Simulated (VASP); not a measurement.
# Ni (Fm-3m) in VASP: single point with PBE

Aim: the single point of Ni with PBE.

Program: VASP 6.6.1. These are calculated values, not measurements. Logs are shortened: lines on timing, memory, paths and dates and some standing lists are left out, and cuts for length are marked.

## (1) The cell of the first run

Symmetry: Fm-3m, No. 225, cubic system. Conventional cell: a = 3.520 Å, b = 3.520 Å, c = 3.520 Å, α = 90.00°, β = 90.00°, γ = 90.00°. Ni (site symmetry m-3m) has 12 Ni at 2.49 Å within 3.3 Å.

## (2) Single point, PBE

Input file INCAR:

```
PREC = Accurate
ENCUT = 520
EDIFF = 1E-6
ISMEAR = -1
SIGMA = 0.13605693000000002
LREAL = False
LASPH = True
NELM = 100
ALGO = Normal
ISIF = 2
LWAVE = False
LCHARG = False
GGA = PE
NBANDS = 11
```

Input file KPOINTS:

```
regular mesh
0
Gamma
  16 16 16
```

Input file POSCAR:

```
Ni
1.0
    0.0000000000      1.7600779063      1.7600779063
    1.7600779063      0.0000000000      1.7600779063
    1.7600779063      1.7600779063      0.0000000000
Ni
1
Direct
    0.0000000000      0.0000000000      0.0000000000
```

Potentials or basis: VASP PAW PBE potentials, release 64 (Ni).

On the command line:

```
$ cat potpaw_PBE.64/Ni/POTCAR > POTCAR
$ mpirun -np 1 vasp_std > vasp.out
```

OUTCAR:

```text
PREC = Accurate
   ENCUT = 520
   EDIFF = 1E-6
   ISMEAR = -1
   LREAL = False
   LASPH = True
   NELM = 100
   ISIF = 2
   GGA = PE

 ion  position               nearest neighbor table
   1  0.000  0.000  0.000-

  LATTYP: Found a face centered cubic cell.
 ALAT       =     3.5201558126

  Lattice vectors:

 A1 = (   0.0000000000,   1.7600779063,   1.7600779063)
 A2 = (   1.7600779063,   0.0000000000,   1.7600779063)
 A3 = (   1.7600779063,   1.7600779063,   0.0000000000)

Analysis of symmetry for initial positions (statically):
=====================================================================
 Subroutine PRICEL returns:
 Original cell was already a primitive cell.

 Routine SETGRP: Setting up the symmetry group for a
 face centered cubic supercell.

 Subroutine GETGRP returns: Found 48 space group operations
 (whereof 48 operations were pure point group operations)
 out of a pool of 48 trial point group operations.

The static configuration has the point symmetry O_h .

Analysis of symmetry for dynamics (positions and initial velocities):
=====================================================================
 Subroutine PRICEL returns:
 Original cell was already a primitive cell.

 Routine SETGRP: Setting up the symmetry group for a
 face centered cubic supercell.

 Subroutine GETGRP returns: Found 48 space group operations
 (whereof 48 operations were pure point group operations)
 out of a pool of 48 trial point group operations.

The dynamic configuration has the point symmetry O_h .

 Subroutine INISYM returns: Found 48 space group operations
 (whereof 48 operations are pure point group operations),
 and found     1 'primitive' translations

----------------------------------------------------------------------------------------

                                     Primitive cell

  volume of cell :      10.9050

  direct lattice vectors                    reciprocal lattice vectors
     0.000000000  1.760077906  1.760077906    -0.284078334  0.284078334  0.284078334
     1.760077906  0.000000000  1.760077906     0.284078334 -0.284078334  0.284078334
     1.760077906  1.760077906  0.000000000     0.284078334  0.284078334 -0.284078334

  length of vectors
     2.489126046  2.489126046  2.489126046     0.492038108  0.492038108  0.492038108

  position of ions in fractional coordinates (direct lattice)
     0.000000000  0.000000000  0.000000000

  ion indices of the primitive-cell ions
   primitive index   ion index
                 1           1

----------------------------------------------------------------------------------------

 KPOINTS: regular mesh

Automatic generation of k-mesh.
 Grid dimensions read from file:
 generate k-points for:   16   16   16

 Generating k-lattice:

  Cartesian coordinates                     Fractional coordinates (reciprocal lattice)
    -0.017754896  0.017754896  0.017754896     0.062500000  0.000000000  0.000000000
     0.017754896 -0.017754896  0.017754896     0.000000000  0.062500000  0.000000000
     0.017754896  0.017754896 -0.017754896     0.000000000  0.000000000  0.062500000

  Length of vectors
     0.030752382  0.030752382  0.030752382

  Shift w.r.t. Gamma in fractional coordinates (k-lattice)
     0.000000000  0.000000000  0.000000000

 Subroutine IBZKPT returns following result:
 ===========================================

 Found    145 irreducible k-points:

 Following reciprocal coordinates:
            Coordinates               Weight
  0.000000  0.000000  0.000000      1.000000
  0.062500  0.000000  0.000000      8.000000
  0.125000  0.000000  0.000000      8.000000
  0.187500  0.000000  0.000000      8.000000
  0.250000  0.000000  0.000000      8.000000
  0.312500  0.000000  0.000000      8.000000
[... 16 lines left out ...]
 -0.125000  0.062500  0.000000     24.000000
 -0.062500  0.062500  0.000000     12.000000
 [... further k-points ...]
   k-points           NKPTS =    145   k-points in BZ     NKDIM =    145   number of bands    NBANDS=     11
   number of dos      NEDOS =    301   number of ions     NIONS =      1
   total plane-waves  NPLWV =   8000
   dimension x,y,z NGX =    20 NGY =   20 NGZ =   20
   dimension x,y,z NGXF=    40 NGYF=   40 NGZF=   40
   ions per type =               1
   NGX,Y,Z   is equivalent  to a cutoff of  13.36, 13.36, 13.36 a.u.
   NGXF,Y,Z  is equivalent  to a cutoff of  26.72, 26.72, 26.72 a.u.
 SYSTEM =  unknown system
   PREC   = accura    normal or accurate (medium, high low for compatibility)
   ISTART =      0    job   : 0-new  1-cont  2-samecut
   ICHARG =      2    charge: 1-file 2-atom 10-const
   ISPIN  =      1    spin polarized calculation?
   LNONCOLLINEAR =      F non collinear calculations
   LSORBIT =      F    spin-orbit coupling
   LASPH  =      T    aspherical Exc in radial PAW
   ENCUT  =  520.0 eV  38.22 Ry    6.18 a.u.   4.63  4.63  4.63*2*pi/ulx,y,z
   NELM   =    100;   NELMIN=  2; NELMDL= -5     # of ELM steps
   EDIFF  = 0.1E-05   stopping-criterion for ELM
   LREAL  =      F    real-space projection
   EDIFFG = 0.1E-04   stopping-criterion for IOM
   NSW    =      0    number of steps for IOM
   IBRION =     -1    ionic relax: 0-MD 1-quasi-New 2-CG
   NFREE  =      0    steps in history (QN), initial steepest desc. (CG)
   ISIF   =      2    stress and relaxation
   ISYM   =      2    0-nonsym 1-usesym 2-fastsym
   POTIM  = 0.5000    time-step for ionic-motion
   TEBEG  =    0.0;   TEEND  =   0.0 temperature during run
   PSTRESS=    0.0 pullay stress
   NELECT =      10.0000    total number of electrons
   NUPDOWN=      -1.0000    fix difference up-down
   EMIN   =  10.00;   EMAX   =-10.00  energy-range for DOS
   EFERMI =   0.00;   METHOD = LEGACY
   ISMEAR =    -1;   SIGMA  =   0.14  broadening in eV -4-tet -1-fermi 0-gaus
   EFERMI_NEDOS =   21; number of points for ismear=-14 and -15
   IALGO  =     38    algorithm
   IMIX   =      4    mixing-type and parameters
     AMIX     =   0.40;   BMIX     =  1.00
     AMIX_MAG =   1.60;   BMIX_MAG =  1.00
  volume/ion in A,a.u.               =      10.90        73.59
  Fermi-wavevector in a.u.,A,eV,Ry     =   1.590497  3.005604 34.418409  2.529682
  Thomas-Fermi vector in A             =   2.689183
   LORBIT       =      0    0 simple, 1 ext, 2 COOP (PROOUT), +10 PAW based schemes
   GGA     = PE    functional components
   LHFCALC =     F    Hartree Fock is set to
   AEXX    =    0.0000 exact exchange contribution
   IVDW    =     0    specifies the selected vdW correction
   LEPSILON=     F    determine dielectric tensor
   LRPA    =     F    only Hartree local field effects (RPA)
 non-spin polarized calculation
  energy-cutoff  :      520.00
  volume of cell :       10.90
 maximum number of plane-waves:       304
   NGX =  9   NGY =  9   NGZ =  9

 number of electron      10.0000010 magnetization

 Free energy of the ion-electron system (eV)
  ---------------------------------------------------
  ext. energy  EPLUGINS =         0.00000000
  ---------------------------------------------------
  free energy    TOTEN  =        -5.49947682 eV

  energy without entropy =       -5.35666275  energy(sigma->0) =       -5.42806979

 E-fermi :   9.2003     XC(G=0): -13.2412

 val. band max:        9.1972189648   @ k =   0.3750   0.1875   0.0625
 cond. band min:       9.2007564133   @ k =  -0.4375   0.3750   0.0625
 fundamental gap:      0.0035374486
 Fermi energy:         9.2002989184

 k-point     1 :       0.0000    0.0000    0.0000
  band No.  band energies     occupation
      1       0.3321      2.00000
      2       7.3118      2.00000
      3       7.3118      2.00000
      4       7.3118      2.00000
      5       8.4006      1.99441
      6       8.4006      1.99441
      7      32.9678      0.00000
      8      36.8809      0.00000
      9      36.8809      0.00000
     10      36.8809      0.00000
     11      39.8774      0.00000

 k-point     2 :       0.0625    0.0000    0.0000
  band No.  band energies     occupation
      1       0.4847      2.00000
      2       7.2700      2.00000
      3       7.3464      2.00000
      4       7.3464      2.00000
      5       8.3858      1.99499
      6       8.3858      1.99499
      7      32.4778      0.00000
      8      35.0963      0.00000
      9      36.5320      0.00000
     10      36.5320      0.00000
     11      40.3975      0.00000

 k-point     3 :       0.1250    0.0000    0.0000
  band No.  band energies     occupation
      1       0.9347      2.00000
      2       7.1592      2.00000
      3       7.4321      2.00000
      4       7.4321      2.00000
      5       8.3588      1.99589
      6       8.3588      1.99589
      7      30.1366      0.00000
      8      34.0123      0.00000
      9      35.8798      0.00000
     10      35.8799      0.00000
     11      40.9704      0.00000

 k-point     4 :       0.1875    0.0000    0.0000
  band No.  band energies     occupation
      1       1.6538      2.00000
      2       7.0226      2.00000
      3       7.5106      1.99999
      4       7.5106      1.99999
      5       8.3756      1.99535
      6       8.3756      1.99535
      7      26.9672      0.00000
      8      33.5892      0.00000
      9      35.2654      0.00000
     10      35.2654      0.00000
     11      40.9823      0.00000
[... 239 lines left out ...]
 k-point    22 :      -0.1875    0.0625    0.0000
  band No.  band energies     occupation
      1       2.0684      2.00000
      2       6.9307      2.00000
      3       7.5251      1.99999
      4       7.5767      1.99999
      5       8.2440      1.99823
      6       8.5724      1.98039
      7      26.0038      0.00000
      8      31.2620      0.00000
      9      35.2244      0.00000
     10      37.2511      0.00000
     11      39.2296      0.00000

 k-point    23 :      -0.1250    0.0625    0.0000
  band No.  band energies     occupation
      1       1.2770      2.00000
      2       7.0644      2.00000
      3       7.4954      1.99999
      4       7.4989      1.99999
      5       8.2413      1.99826
      6       8.4585      1.99146
      7      29.1838      0.00000
      8      31.9120      0.00000
      9      35.5824      0.00000
     10      37.5632      0.00000
     11      39.4340      0.00000

 k-point    24 :      -0.0625    0.0625    0.0000
  band No.  band energies     occupation
      1       0.7365      2.00000
      2       7.1946      2.00000
      3       7.3967      2.00000
      4       7.4130      2.00000
      5       8.3147      1.99703
      6       8.4164      1.99373
      7      31.6635      0.00000
      8      33.3253      0.00000
      9      35.6152      0.00000
     10      37.4580      0.00000
     11      40.0917      0.00000

 [... further k-points ...]
[... 5 lines left out ...]
  --------------------------------------------------------------------------------------
  -------------------------------------------------------------------------------------
  Total       -0.0288974     -0.0288974     -0.0288974     -0.0000000     -0.0000000     -0.0000000
  in kB       -4.2456386     -4.2456386     -4.2456386     -0.0000000     -0.0000000     -0.0000000
  external PRESSURE =      -4.2456386 kB  Pullay stress =       0.0000000 kB

 VOLUME and BASIS-vectors are now :
 -----------------------------------------------------------------------------
  energy-cutoff  :      520.00
  volume of cell :       10.90
      direct lattice vectors                 reciprocal lattice vectors
     0.000000000  1.760077906  1.760077906    -0.284078334  0.284078334  0.284078334
     1.760077906  0.000000000  1.760077906     0.284078334 -0.284078334  0.284078334
     1.760077906  1.760077906  0.000000000     0.284078334  0.284078334 -0.284078334

 POSITION                                       TOTAL-FORCE (eV/Angst)
 -----------------------------------------------------------------------------------
      0.00000      0.00000      0.00000         0.000000      0.000000      0.000000
 -----------------------------------------------------------------------------------
    total drift:                                0.000000      0.000000      0.000000

  FREE ENERGIE OF THE ION-ELECTRON SYSTEM (eV)
  ---------------------------------------------------
  free  energy   TOTEN  =        -5.4994768225 eV

  energy  without entropy=       -5.3566627505  energy(sigma->0) =       -5.42806979
```

Wall time 7 s (1 thread of Intel Xeon 6975P-C (Granite Rapids), shared host); peak memory 0.13 GiB.

What came out:

* Free energy: -5.4995 eV
* Pressure: -0.4 GPa
* Band gap on the k mesh: zero (band 5 reaches 9.32 eV, above the bottom of band 6 at 8.36 eV)

Levels at points of the mesh, in eV from the Fermi level:
```tsv
k point	band 2	band 3	band 4	band 5	band 6	band 7	band 8	band 9
(0.00, 0.00, 0.00)	-1.89	-1.89	-1.89	-0.80	-0.80	23.77	27.68	27.68
(0.50, 0.00, 0.00)	-1.94	-1.94	-0.18	-0.06	-0.06	6.01	22.26	24.82
(0.50, 0.50, 0.00)	-3.71	-0.08	0.12	0.12	2.57	9.47	14.95	14.95
```

Caveat: the run has no spin polarisation. Spin polarisation is off, so any magnetic state and its effect on volume and gap are missing.
